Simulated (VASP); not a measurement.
# Au (Im-3m) in VASP: single point with PBE

Aim: the single point of Au with PBE.

Everything below comes from runs of VASP 6.6.1. Logs are shortened: lines on timing, memory, paths and dates and some standing lists are left out, and cuts for length are marked.

### Step 1. The cell of the first run

Symmetry: Im-3m, No. 229, cubic system. The conventional cell has a = 3.327 Å, b = 3.327 Å, c = 3.327 Å, α = 90.00°, β = 90.00°, γ = 90.00°. Within 3.8 Å of Au (site symmetry m-3m) lie 14 Au at 2.88 to 3.33 Å.

This isn't the form of Au at room conditions, which is fcc.

### Step 2. Single point, PBE

The input, INCAR:

```
SYSTEM = Au
PREC = Accurate
ENCUT = 500
EDIFF = 1E-6
ISMEAR = 0
SIGMA = 0.1
LREAL = .False.
LASPH = .True.
NELM = 120
ALGO = Normal
ISIF = 2
LWAVE = .False.
LCHARG = .False.
GGA = PE
NBANDS = 12
GGA_COMPAT = .False.
```

The input, KPOINTS:

```
Automatic mesh
0
Gamma
  18 18 18
  0 0 0
```

The input, POSCAR:

```
Au
1.0
   -1.6633421336      1.6633421336      1.6633421336
    1.6633421336     -1.6633421336      1.6633421336
    1.6633421336      1.6633421336     -1.6633421336
Au
1
Direct
    0.0000000000      0.0000000000      0.0000000000
```

Potentials or basis: VASP PAW PBE potentials, release 64 (Au).

Launch:

```bash
$ cat potpaw_PBE.64/Au/POTCAR > POTCAR
$ mpirun -np 1 vasp_std > vasp.out
```

OUTCAR:

```text
SYSTEM = Au
   PREC = Accurate
   ENCUT = 500
   EDIFF = 1E-6
   ISMEAR = 0
   LREAL = .False.
   LASPH = .True.
   NELM = 120
   ISIF = 2
   GGA = PE

 ion  position               nearest neighbor table
   1  0.000  0.000  0.000-

  LATTYP: Found a body centered cubic cell.
 ALAT       =     3.3266842672

  Lattice vectors:

 A1 = (  -1.6633421336,   1.6633421336,   1.6633421336)
 A2 = (   1.6633421336,  -1.6633421336,   1.6633421336)
 A3 = (   1.6633421336,   1.6633421336,  -1.6633421336)

Analysis of symmetry for initial positions (statically):
=====================================================================
 Subroutine PRICEL returns:
 Original cell was already a primitive cell.

 Routine SETGRP: Setting up the symmetry group for a
 body centered cubic supercell.

 Subroutine GETGRP returns: Found 48 space group operations
 (whereof 48 operations were pure point group operations)
 out of a pool of 48 trial point group operations.

The static configuration has the point symmetry O_h .

Analysis of symmetry for dynamics (positions and initial velocities):
=====================================================================
 Subroutine PRICEL returns:
 Original cell was already a primitive cell.

 Routine SETGRP: Setting up the symmetry group for a
 body centered cubic supercell.

 Subroutine GETGRP returns: Found 48 space group operations
 (whereof 48 operations were pure point group operations)
 out of a pool of 48 trial point group operations.

The dynamic configuration has the point symmetry O_h .

 Subroutine INISYM returns: Found 48 space group operations
 (whereof 48 operations are pure point group operations),
 and found     1 'primitive' translations

----------------------------------------------------------------------------------------

                                     Primitive cell

  volume of cell :      18.4079

  direct lattice vectors                    reciprocal lattice vectors
    -1.663342134  1.663342134  1.663342134     0.000000000  0.300599612  0.300599612
     1.663342134 -1.663342134  1.663342134     0.300599612  0.000000000  0.300599612
     1.663342134  1.663342134 -1.663342134     0.300599612  0.300599612  0.000000000

  length of vectors
     2.880993086  2.880993086  2.880993086     0.425112048  0.425112048  0.425112048

  position of ions in fractional coordinates (direct lattice)
     0.000000000  0.000000000  0.000000000

  ion indices of the primitive-cell ions
   primitive index   ion index
                 1           1

----------------------------------------------------------------------------------------

 KPOINTS: Automatic mesh

Automatic generation of k-mesh.
 Grid dimensions read from file:
 generate k-points for:   18   18   18

 Generating k-lattice:

  Cartesian coordinates                     Fractional coordinates (reciprocal lattice)
     0.000000000  0.016699978  0.016699978     0.055555556  0.000000000  0.000000000
     0.016699978  0.000000000  0.016699978     0.000000000  0.055555556  0.000000000
     0.016699978  0.016699978  0.000000000     0.000000000  0.000000000  0.055555556

  Length of vectors
     0.023617336  0.023617336  0.023617336

  Shift w.r.t. Gamma in fractional coordinates (k-lattice)
     0.000000000  0.000000000  0.000000000

 Subroutine IBZKPT returns following result:
 ===========================================

 Found    195 irreducible k-points:

 Following reciprocal coordinates:
            Coordinates               Weight
  0.000000  0.000000  0.000000      1.000000
  0.055556  0.000000  0.000000     12.000000
  0.111111  0.000000  0.000000     12.000000
  0.166667  0.000000  0.000000     12.000000
  0.222222  0.000000  0.000000     12.000000
  0.277778  0.000000  0.000000     12.000000
[... 16 lines left out ...]
  0.333333  0.111111 -0.000000     48.000000
  0.388889  0.111111  0.000000     48.000000
 [... further k-points ...]
   k-points           NKPTS =    195   k-points in BZ     NKDIM =    195   number of bands    NBANDS=     12
   number of dos      NEDOS =    301   number of ions     NIONS =      1
   total plane-waves  NPLWV =  13824
   dimension x,y,z NGX =    24 NGY =   24 NGZ =   24
   dimension x,y,z NGXF=    48 NGYF=   48 NGZF=   48
   ions per type =               1
   NGX,Y,Z   is equivalent  to a cutoff of  13.85, 13.85, 13.85 a.u.
   NGXF,Y,Z  is equivalent  to a cutoff of  27.70, 27.70, 27.70 a.u.
 SYSTEM =  Au
   PREC   = accura    normal or accurate (medium, high low for compatibility)
   ISTART =      0    job   : 0-new  1-cont  2-samecut
   ICHARG =      2    charge: 1-file 2-atom 10-const
   ISPIN  =      1    spin polarized calculation?
   LNONCOLLINEAR =      F non collinear calculations
   LSORBIT =      F    spin-orbit coupling
   LASPH  =      T    aspherical Exc in radial PAW
   ENCUT  =  500.0 eV  36.75 Ry    6.06 a.u.   5.25  5.25  5.25*2*pi/ulx,y,z
   NELM   =    120;   NELMIN=  2; NELMDL= -5     # of ELM steps
   EDIFF  = 0.1E-05   stopping-criterion for ELM
   LREAL  =      F    real-space projection
   EDIFFG = 0.1E-04   stopping-criterion for IOM
   NSW    =      0    number of steps for IOM
   IBRION =     -1    ionic relax: 0-MD 1-quasi-New 2-CG
   NFREE  =      0    steps in history (QN), initial steepest desc. (CG)
   ISIF   =      2    stress and relaxation
   ISYM   =      2    0-nonsym 1-usesym 2-fastsym
   POTIM  = 0.5000    time-step for ionic-motion
   TEBEG  =    0.0;   TEEND  =   0.0 temperature during run
   PSTRESS=    0.0 pullay stress
   NELECT =      11.0000    total number of electrons
   NUPDOWN=      -1.0000    fix difference up-down
   EMIN   =  10.00;   EMAX   =-10.00  energy-range for DOS
   EFERMI =   0.00;   METHOD = LEGACY
   ISMEAR =     0;   SIGMA  =   0.10  broadening in eV -4-tet -1-fermi 0-gaus
   EFERMI_NEDOS =   21; number of points for ismear=-14 and -15
   IALGO  =     38    algorithm
   IMIX   =      4    mixing-type and parameters
     AMIX     =   0.40;   BMIX     =  1.00
     AMIX_MAG =   1.60;   BMIX_MAG =  1.00
  volume/ion in A,a.u.               =      18.41       124.22
  Fermi-wavevector in a.u.,A,eV,Ry     =   1.378915  2.605771 25.870204  1.901406
  Thomas-Fermi vector in A             =   2.503933
   LORBIT       =      0    0 simple, 1 ext, 2 COOP (PROOUT), +10 PAW based schemes
   GGA     = PE    functional components
   LHFCALC =     F    Hartree Fock is set to
   AEXX    =    0.0000 exact exchange contribution
   IVDW    =     0    specifies the selected vdW correction
   LEPSILON=     F    determine dielectric tensor
   LRPA    =     F    only Hartree local field effects (RPA)
 non-spin polarized calculation
 Gauss-broadening in eV      SIGMA  =   0.10
  energy-cutoff  :      500.00
  volume of cell :       18.41
 maximum number of plane-waves:       478
 NGX is ok and might be reduce to    24

 number of electron      10.9999998 magnetization

 Free energy of the ion-electron system (eV)
  ---------------------------------------------------
  ext. energy  EPLUGINS =         0.00000000
  ---------------------------------------------------
  free energy    TOTEN  =        -3.19712580 eV

  energy without entropy =       -3.19593772  energy(sigma->0) =       -3.19653176

 E-fermi :   8.3133     XC(G=0): -12.2620

 val. band max:        8.2703001664   @ k =   0.3889   0.0556   0.0556
 cond. band min:       8.3251393757   @ k =   0.5000   0.5000   0.0556
 fundamental gap:      0.0548392093
 Fermi energy:         8.3132998281

 k-point     1 :       0.0000    0.0000    0.0000
  band No.  band energies     occupation
      1      -0.8166      2.00000
      2       3.7717      2.00000
      3       3.7717      2.00000
      4       3.7717      2.00000
      5       5.4786      2.00000
      6       5.4786      2.00000
      7      24.7342      0.00000
      8      24.7342      0.00000
      9      24.7342      0.00000
     10      31.2046      0.00000
     11      31.2046      0.00000
     12      31.2046      0.00000

 k-point     2 :       0.0556    0.0000    0.0000
  band No.  band energies     occupation
      1      -0.7100      2.00000
      2       3.7398      2.00000
      3       3.7753      2.00000
      4       3.8435      2.00000
      5       5.4404      2.00000
      6       5.4808      2.00000
      7      24.6915      0.00000
      8      24.7554      0.00000
      9      24.8628      0.00000
     10      30.0379      0.00000
     11      30.0737      0.00000
     12      30.8020      0.00000

 k-point     3 :       0.1111    0.0000    0.0000
  band No.  band energies     occupation
      1      -0.3979      2.00000
      2       3.6493      2.00000
      3       3.7832      2.00000
      4       4.0550      2.00000
      5       5.3464      2.00000
      6       5.4880      2.00000
      7      24.3339      0.00000
      8      24.7060      0.00000
      9      25.2371      0.00000
     10      28.3825      0.00000
     11      28.9204      0.00000
     12      29.7393      0.00000

 k-point     4 :       0.1667    0.0000    0.0000
  band No.  band energies     occupation
      1       0.0912      2.00000
      2       3.5139      2.00000
      3       3.7971      2.00000
      4       4.3938      2.00000
      5       5.2479      2.00000
      6       5.5017      2.00000
      7      23.0595      0.00000
      8      24.2956      0.00000
      9      25.8229      0.00000
     10      27.5364      0.00000
     11      28.2960      0.00000
     12      28.5202      0.00000

 k-point     5 :       0.2222    0.0000    0.0000
  band No.  band energies     occupation
      1       0.6878      2.00000
      2       3.3531      2.00000
      3       3.8616      2.00000
      4       4.8376      2.00000
      5       5.1974      2.00000
      6       5.5233      2.00000
      7      20.9820      0.00000
      8      23.4835      0.00000
      9      26.5639      0.00000
     10      26.7090      0.00000
     11      27.5252      0.00000
     12      28.9626      0.00000
[... 228 lines left out ...]
      1       1.5141      2.00000
      2       3.2473      2.00000
      3       3.7538      2.00000
      4       5.1254      2.00000
      5       5.5934      2.00000
      6       5.8402      2.00000
      7      18.6871      0.00000
      8      21.6235      0.00000
      9      23.6657      0.00000
     10      26.9380      0.00000
     11      29.8317      0.00000
     12      30.5851      0.00000

 k-point    22 :       0.2778    0.1111    0.0000
  band No.  band energies     occupation
      1       1.8392      2.00000
      2       3.1015      2.00000
      3       4.1889      2.00000
      4       5.2084      2.00000
      5       5.6592      2.00000
      6       6.5445      2.00000
      7      16.4141      0.00000
      8      20.8432      0.00000
      9      22.7087      0.00000
     10      27.6450      0.00000
     11      30.2631      0.00000
     12      30.8787      0.00000

 k-point    23 :       0.3333    0.1111   -0.0000
  band No.  band energies     occupation
      1       1.9233      2.00000
      2       2.9888      2.00000
      3       4.7569      2.00000
      4       5.3248      2.00000
      5       5.7850      2.00000
      6       7.3978      2.00000
      7      14.2739      0.00000
      8      20.1865      0.00000
      9      21.9340      0.00000
     10      28.2827      0.00000
     11      30.4971      0.00000
     12      30.9021      0.00000

 k-point    24 :       0.3889    0.1111    0.0000
  band No.  band energies     occupation
      1       1.9130      2.00000
      2       2.9183      2.00000
      3       5.1099      2.00000
      4       5.3628      2.00000
      5       6.0700      2.00000
      6       8.4348      0.08585
      7      12.3848      0.00000
      8      19.7336      0.00000
      9      21.4373      0.00000
     10      28.7624      0.00000
     11      30.6457      0.00000
     12      30.6619      0.00000

 [... further k-points ...]

------------------------ aborting loop because EDIFF is reached ----------------------------------------

  FORCE on cell =-STRESS in cart. coord.  units (eV):
  Direction    XX          YY          ZZ          XY          YZ          ZX
  --------------------------------------------------------------------------------------
  -------------------------------------------------------------------------------------
  Total       -0.3622224     -0.3622224     -0.3622224     -0.0000000     -0.0000000      0.0000000
  in kB      -31.5268914    -31.5268914    -31.5268914     -0.0000000     -0.0000000      0.0000000
  external PRESSURE =     -31.5268914 kB  Pullay stress =       0.0000000 kB

 VOLUME and BASIS-vectors are now :
 -----------------------------------------------------------------------------
  energy-cutoff  :      500.00
  volume of cell :       18.41
      direct lattice vectors                 reciprocal lattice vectors
    -1.663342134  1.663342134  1.663342134     0.000000000  0.300599612  0.300599612
     1.663342134 -1.663342134  1.663342134     0.300599612  0.000000000  0.300599612
     1.663342134  1.663342134 -1.663342134     0.300599612  0.300599612  0.000000000

 POSITION                                       TOTAL-FORCE (eV/Angst)
 -----------------------------------------------------------------------------------
      0.00000      0.00000      0.00000         0.000000      0.000000      0.000000
 -----------------------------------------------------------------------------------
    total drift:                               -0.000000      0.000000      0.000000

  FREE ENERGIE OF THE ION-ELECTRON SYSTEM (eV)
  ---------------------------------------------------
  free  energy   TOTEN  =        -3.1971258008 eV

  energy  without entropy=       -3.1959377168  energy(sigma->0) =       -3.19653176
```

Run time: 20 s. Hardware: 1 thread of Intel Xeon 8481C, shared host; peak memory 0.17 GiB.

Results:

- Free energy: -3.1971 eV
- Pressure: -3.2 GPa
- Band gap on the k mesh: zero (an odd number of electrons rules out a gap without spin polarisation)

Caveat: the cell stands under tension; spin-orbit coupling is left out, which moves the levels of the heavy elements.

The gap in the log of VASP goes by the Fermi energy; the results here count the filled bands.